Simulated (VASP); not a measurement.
# AlCr2C (P6_3/mmc) in VASP: single point with PBEsol

Aim: the single point of AlCr2C with PBEsol.

All numbers are computed with VASP 6.6.1; they aren't measurements. Logs are shortened: lines on timing, memory, paths and dates and some standing lists are left out, and cuts for length are marked.

## 1. The cell of the first run

Symmetry: P6_3/mmc, No. 194, hexagonal system. Conventional cell: a = 2.813 Å, b = 2.813 Å, c = 12.593 Å, α = 90.00°, β = 90.00°, γ = 120.00°. Al (site symmetry -6m2) has 6 Cr at 2.64 Å and 6 Al at 2.81 Å and 6 C at 3.54 Å within 3.6 Å. Within 2.7 Å of Cr (site symmetry 3m) lie 3 C at 1.94 Å and 3 Al at 2.64 Å and 3 Cr at 2.67 Å. Within 2.6 Å of C (site symmetry -3m) lie 6 Cr at 1.94 Å.

## 2. Single point, PBEsol

POSCAR reads:

```
AlCr2C
1.0
    2.8130321194      0.0000000000      0.0000000000
   -1.4065160597      2.4361572771      0.0000000000
    0.0000000000      0.0000000000     12.5928574814
Al Cr C
2 4 2
Direct
    0.6666666667      0.3333333333      0.2500000000
    0.3333333333      0.6666666667      0.7500000000
    0.3333333333      0.6666666667      0.4157001892
    0.6666666667      0.3333333333      0.9157001892
    0.6666666667      0.3333333333      0.5842998108
    0.3333333333      0.6666666667      0.0842998108
    0.0000000000      0.0000000000      0.5000000000
    0.0000000000      0.0000000000      0.0000000000
```

INCAR.step1 reads:

```
  PREC = Accurate
  ENCUT = 520
  EDIFF = 1E-6
  ISMEAR = 0
  SIGMA = 0.1
  LREAL = False
  LASPH = True
  NELM = 80
  ALGO = Normal
  ISIF = 2
  LWAVE = False
  LCHARG = True
  LMAXMIX = 4
  GGA = PS
  NBANDS = 41
```

KPOINTS.step1 reads:

```
Automatic mesh
0
Gamma
  15 15 4
```

INCAR.step2 reads:

```
  PREC = Accurate
  ENCUT = 520
  EDIFF = 1E-6
  ISMEAR = -5
  SIGMA = 0.1
  LREAL = False
  LASPH = True
  NELM = 80
  ALGO = Normal
  ISIF = 2
  LWAVE = False
  LCHARG = False
  LMAXMIX = 4
  GGA = PS
  LORBIT = 11
  NBANDS = 41
  NEDOS = 1001
  ICHARG = 11
```

KPOINTS.step2 reads:

```
Automatic mesh
0
Gamma
  23 23 6
```

Potentials or basis: VASP PAW PBE potentials, release 64 (Al, Cr_pv, C).

Command:

```sh
$ cat potpaw_PBE.64/Al/POTCAR potpaw_PBE.64/Cr_pv/POTCAR potpaw_PBE.64/C/POTCAR > POTCAR
$ cp INCAR.step1 INCAR
$ cp KPOINTS.step1 KPOINTS
$ mpirun -np 1 vasp_std > vasp.out
$ cp INCAR.step2 INCAR
$ cp KPOINTS.step2 KPOINTS
$ mpirun -np 1 vasp_std > vasp.out
```

OUTCAR:

```text
PREC = Accurate
   ENCUT = 520
   EDIFF = 1E-6
   ISMEAR = -5
   LREAL = False
   LASPH = True
   NELM = 80
   ISIF = 2
   GGA = PS
   LORBIT = 11
   ICHARG = 11

 ion  position               nearest neighbor table
   1  0.667  0.333  0.250-   3 2.64   6 2.64   3 2.64   6 2.64   3 2.64   6 2.64
   2  0.333  0.667  0.750-   4 2.64   5 2.64   4 2.64   5 2.64   4 2.64   5 2.64
   3  0.333  0.667  0.416-   7 1.94   7 1.94   7 1.94   1 2.64   1 2.64   1 2.64   5 2.67   5 2.67
                             5 2.67
   4  0.667  0.333  0.916-   8 1.94   8 1.94   8 1.94   2 2.64   2 2.64   2 2.64   6 2.67   6 2.67
                             6 2.67
   5  0.667  0.333  0.584-   7 1.94   7 1.94   7 1.94   2 2.64   2 2.64   2 2.64   3 2.67   3 2.67
                             3 2.67
   6  0.333  0.667  0.084-   8 1.94   8 1.94   8 1.94   1 2.64   1 2.64   1 2.64   4 2.67   4 2.67
                             4 2.67
   7  0.000  0.000  0.500-   3 1.94   5 1.94   5 1.94   3 1.94   5 1.94   3 1.94
   8  0.000  0.000  0.000-   4 1.94   6 1.94   4 1.94   6 1.94   4 1.94   6 1.94

  LATTYP: Found a hexagonal cell.
 ALAT       =     2.8130321194
 C/A-ratio  =     4.4766134715

  Lattice vectors:

 A1 = (   2.8130321194,   0.0000000000,   0.0000000000)
 A2 = (  -1.4065160597,   2.4361572771,   0.0000000000)
 A3 = (   0.0000000000,   0.0000000000,  12.5928574814)

Analysis of symmetry for initial positions (statically):
=====================================================================
 Subroutine PRICEL returns:
 Original cell was already a primitive cell.

 Routine SETGRP: Setting up the symmetry group for a
 hexagonal supercell.

 Subroutine GETGRP returns: Found 24 space group operations
 (whereof 12 operations were pure point group operations)
 out of a pool of 24 trial point group operations.

The static configuration has the point symmetry D_3d.
 The point group associated with its full space group is D_6h.

Analysis of symmetry for dynamics (positions and initial velocities):
=====================================================================
 Subroutine PRICEL returns:
 Original cell was already a primitive cell.

 Routine SETGRP: Setting up the symmetry group for a
 hexagonal supercell.

 Subroutine GETGRP returns: Found 24 space group operations
 (whereof 12 operations were pure point group operations)
 out of a pool of 24 trial point group operations.

The dynamic configuration has the point symmetry D_3d.
 The point group associated with its full space group is D_6h.

 Subroutine INISYM returns: Found 24 space group operations
 (whereof 12 operations are pure point group operations),
 and found     1 'primitive' translations

----------------------------------------------------------------------------------------

                                     Primitive cell

  volume of cell :      86.2987

  direct lattice vectors                    reciprocal lattice vectors
     2.813032119  0.000000000  0.000000000     0.355488298  0.205241264  0.000000000
    -1.406516060  2.436157277  0.000000000     0.000000000  0.410482529  0.000000000
     0.000000000  0.000000000 12.592857481     0.000000000  0.000000000  0.079410094

  length of vectors
     2.813032119  2.813032119 12.592857481     0.410482529  0.410482529  0.079410094

  position of ions in fractional coordinates (direct lattice)
     0.666666667  0.333333333  0.250000000
     0.333333333  0.666666667  0.750000000
     0.333333333  0.666666667  0.415700189
     0.666666667  0.333333333  0.915700189
     0.666666667  0.333333333  0.584299811
     0.333333333  0.666666667  0.084299811
     0.000000000  0.000000000  0.500000000
     0.000000000  0.000000000  0.000000000

  ion indices of the primitive-cell ions
   primitive index   ion index
                 1           1
                 2           2
                 3           3
                 4           4
                 5           5
                 6           6
                 7           7
                 8           8

----------------------------------------------------------------------------------------

 KPOINTS: Automatic mesh

Automatic generation of k-mesh.
 Grid dimensions read from file:
 generate k-points for:   23   23    6

 Generating k-lattice:

  Cartesian coordinates                     Fractional coordinates (reciprocal lattice)
     0.015456013  0.008923533  0.000000000     0.043478261  0.000000000  0.000000000
     0.000000000  0.017847066  0.000000000     0.000000000  0.043478261  0.000000000
     0.000000000  0.000000000  0.013235016     0.000000000  0.000000000  0.166666667

  Length of vectors
     0.017847066  0.017847066  0.013235016

  Shift w.r.t. Gamma in fractional coordinates (k-lattice)
     0.000000000  0.000000000  0.000000000

 TETIRR: Found   3243 inequivalent tetrahedra from    19044

 Subroutine IBZKPT returns following result:
 ===========================================

 Found    224 irreducible k-points:

 Following reciprocal coordinates:
            Coordinates               Weight
  0.000000  0.000000  0.000000      1.000000
  0.043478  0.000000  0.000000      6.000000
  0.086957 -0.000000  0.000000      6.000000
  0.130435 -0.000000  0.000000      6.000000
  0.173913  0.000000  0.000000      6.000000
  0.217391  0.000000  0.000000      6.000000
[... 16 lines left out ...]
  0.478261  0.043478  0.000000      6.000000
  0.086957  0.086957  0.000000      6.000000
 [... further k-points ...]
   k-points           NKPTS =    224   k-points in BZ     NKDIM =    224   number of bands    NBANDS=     41
   number of dos      NEDOS =   1001   number of ions     NIONS =      8
   total plane-waves  NPLWV =  55296
   dimension x,y,z NGX =    24 NGY =   24 NGZ =   96
   dimension x,y,z NGXF=    48 NGYF=   48 NGZF=  192
   ions per type =               2   4   2
   NGX,Y,Z   is equivalent  to a cutoff of  14.18, 14.18, 12.67 a.u.
   NGXF,Y,Z  is equivalent  to a cutoff of  28.37, 28.37, 25.35 a.u.
 SYSTEM =  unknown system
   PREC   = accura    normal or accurate (medium, high low for compatibility)
   ISTART =      0    job   : 0-new  1-cont  2-samecut
   ICHARG =     11    charge: 1-file 2-atom 10-const
   ISPIN  =      1    spin polarized calculation?
   LNONCOLLINEAR =      F non collinear calculations
   LSORBIT =      F    spin-orbit coupling
   LASPH  =      T    aspherical Exc in radial PAW
   ENCUT  =  520.0 eV  38.22 Ry    6.18 a.u.   5.23  5.23 23.41*2*pi/ulx,y,z
   NELM   =     80;   NELMIN=  2; NELMDL=  0     # of ELM steps
   EDIFF  = 0.1E-05   stopping-criterion for ELM
   LREAL  =      F    real-space projection
   EDIFFG = 0.1E-04   stopping-criterion for IOM
   NSW    =      0    number of steps for IOM
   IBRION =     -1    ionic relax: 0-MD 1-quasi-New 2-CG
   NFREE  =      0    steps in history (QN), initial steepest desc. (CG)
   ISIF   =      2    stress and relaxation
   ISYM   =      2    0-nonsym 1-usesym 2-fastsym
   POTIM  = 0.5000    time-step for ionic-motion
   TEBEG  =    0.0;   TEEND  =   0.0 temperature during run
   PSTRESS=    0.0 pullay stress
   NELECT =      62.0000    total number of electrons
   NUPDOWN=      -1.0000    fix difference up-down
   EMIN   =  10.00;   EMAX   =-10.00  energy-range for DOS
   EFERMI =   0.00;   METHOD = LEGACY
   ISMEAR =    -5;   SIGMA  =   0.10  broadening in eV -4-tet -1-fermi 0-gaus
   EFERMI_NEDOS =   21; number of points for ismear=-14 and -15
   IALGO  =     38    algorithm
   IMIX   =      4    mixing-type and parameters
     AMIX     =   0.40;   BMIX     =  1.00
     AMIX_MAG =   1.60;   BMIX_MAG =  1.00
  volume/ion in A,a.u.               =      10.79        72.80
  Fermi-wavevector in a.u.,A,eV,Ry     =   1.466236  2.770785 29.250469  2.149849
  Thomas-Fermi vector in A             =   2.581998
   LORBIT       =     11    0 simple, 1 ext, 2 COOP (PROOUT), +10 PAW based schemes
   GGA     = PS    functional components
   LHFCALC =     F    Hartree Fock is set to
   AEXX    =    0.0000 exact exchange contribution
   IVDW    =     0    specifies the selected vdW correction
   LEPSILON=     F    determine dielectric tensor
   LRPA    =     F    only Hartree local field effects (RPA)
 non-spin polarized calculation
 Fermi weights with tetrahedron method with Bloechl corrections
  energy-cutoff  :      520.00
  volume of cell :       86.30
 maximum number of plane-waves:      2352
 NGX is ok and might be reduce to    24

 number of electron      61.9999992 magnetization

 Free energy of the ion-electron system (eV)
  ---------------------------------------------------
  ext. energy  EPLUGINS =         0.00000000
  ---------------------------------------------------
  free energy    TOTEN  =       -70.26082436 eV

  energy without entropy =      -70.26082436  energy(sigma->0) =      -70.26082436

 E-fermi :  10.1960     XC(G=0): -12.7215

 val. band max:       10.2041454874   @ k =   0.3913   0.0000   0.0000
 cond. band min:      10.1810256199   @ k =   0.2609   0.0870   0.5000
 fundamental gap:     -0.0231198675
 Fermi energy:        10.1960119167

 k-point     1 :       0.0000    0.0000    0.0000
  band No.  band energies     occupation
      1     -33.0813      2.00000
      2     -33.0797      2.00000
      3     -32.8343      2.00000
      4     -32.8343      2.00000
      5     -32.8343      2.00000
      6     -32.8343      2.00000
[... 33 lines left out ...]
     40      13.6941      0.00000
     41      15.2935      0.00000

 k-point     2 :       0.0435    0.0000    0.0000
  band No.  band energies     occupation
      1     -33.0800      2.00000
      2     -33.0784      2.00000
      3     -32.8416      2.00000
      4     -32.8415      2.00000
      5     -32.8364      2.00000
      6     -32.8364      2.00000
[... 33 lines left out ...]
     40      13.7497      0.00000
     41      15.3405      0.00000

 k-point     3 :       0.0870   -0.0000    0.0000
  band No.  band energies     occupation
      1     -33.0763      2.00000
      2     -33.0748      2.00000
      3     -32.8618      2.00000
      4     -32.8617      2.00000
      5     -32.8424      2.00000
      6     -32.8423      2.00000
[... 33 lines left out ...]
     40      13.8985      0.00000
     41      15.4751      0.00000

 k-point     4 :       0.1304   -0.0000    0.0000
  band No.  band energies     occupation
      1     -33.0711      2.00000
      2     -33.0697      2.00000
      3     -32.8921      2.00000
      4     -32.8919      2.00000
      5     -32.8516      2.00000
      6     -32.8515      2.00000
[... 825 lines left out ...]
     40      12.6373      0.00000
     41      12.9762      0.00000

 k-point    23 :       0.4783    0.0435    0.0000
  band No.  band energies     occupation
      1     -33.1760      2.00000
      2     -33.1757      2.00000
      3     -33.1230      2.00000
      4     -33.1228      2.00000
      5     -32.9362      2.00000
      6     -32.9362      2.00000
[... 33 lines left out ...]
     40      12.5722      0.00000
     41      13.0199      0.00000

 k-point    24 :       0.0870    0.0870    0.0000
  band No.  band energies     occupation
      1     -33.0686      2.00000
      2     -33.0673      2.00000
      3     -32.9045      2.00000
      4     -32.9042      2.00000
      5     -32.8685      2.00000
      6     -32.8684      2.00000
[... 33 lines left out ...]
     40      14.1911      0.00000
     41      15.3692      0.00000

 [... further k-points ...]

------------------------ aborting loop because EDIFF is reached ----------------------------------------

  FORCE on cell =-STRESS in cart. coord.  units (eV):
  Direction    XX          YY          ZZ          XY          YZ          ZX
  --------------------------------------------------------------------------------------
  -------------------------------------------------------------------------------------
  Total       -0.0874434     -0.0874434     -0.1556765      0.0000000     -0.0000000      0.0000000
  in kB       -1.6234284     -1.6234284     -2.8902095      0.0000000     -0.0000000      0.0000000
  external PRESSURE =      -2.0456887 kB  Pullay stress =       0.0000000 kB

 VOLUME and BASIS-vectors are now :
 -----------------------------------------------------------------------------
  energy-cutoff  :      520.00
  volume of cell :       86.30
      direct lattice vectors                 reciprocal lattice vectors
     2.813032119  0.000000000  0.000000000     0.355488298  0.205241264  0.000000000
    -1.406516060  2.436157277  0.000000000     0.000000000  0.410482529  0.000000000
     0.000000000  0.000000000 12.592857481     0.000000000  0.000000000  0.079410094

 POSITION                                       TOTAL-FORCE (eV/Angst)
 -----------------------------------------------------------------------------------
      1.40652      0.81205      3.14821         0.000000     -0.000000     -0.000000
     -0.00000      1.62410      9.44464         0.000000     -0.000000      0.000000
     -0.00000      1.62410      5.23485        -0.000000     -0.000000     -0.054097
      1.40652      0.81205     11.53128         0.000000      0.000000     -0.054097
      1.40652      0.81205      7.35800         0.000000      0.000000      0.054097
     -0.00000      1.62410      1.06158        -0.000000     -0.000000      0.054097
      0.00000      0.00000      6.29643         0.000000     -0.000000      0.000000
      0.00000      0.00000      0.00000         0.000000     -0.000000      0.000000
 -----------------------------------------------------------------------------------
    total drift:                               -0.000000      0.000000     -0.000000

  FREE ENERGIE OF THE ION-ELECTRON SYSTEM (eV)
  ---------------------------------------------------
  free  energy   TOTEN  =       -70.2608243586 eV

  energy  without entropy=      -70.2608243586  energy(sigma->0) =      -70.26082436

 total charge

# of ion       s       p       d       tot
------------------------------------------
    1        0.413   0.407   0.000   0.820
    2        0.413   0.407   0.000   0.820
    3        0.347   6.439   4.418  11.203
    4        0.347   6.439   4.418  11.203
    5        0.347   6.439   4.418  11.203
    6        0.347   6.439   4.418  11.203
    7        0.904   1.584   0.000   2.489
    8        0.904   1.584   0.000   2.489
--------------------------------------------------
tot          4.022  29.737  17.671  51.430
```

It took 30 min on 1 thread of Intel Xeon 8259CL, shared host; peak memory 0.68 GiB.

What came out:

```yaml
Valence_electrons_inside_the_program's_atomic_spheres: Al 0.82; Cr 11.20; C 2.49
```

Caveat: the PAW data sets were made with another functional, which shifts forces and pressure a little; the run has no spin polarisation.
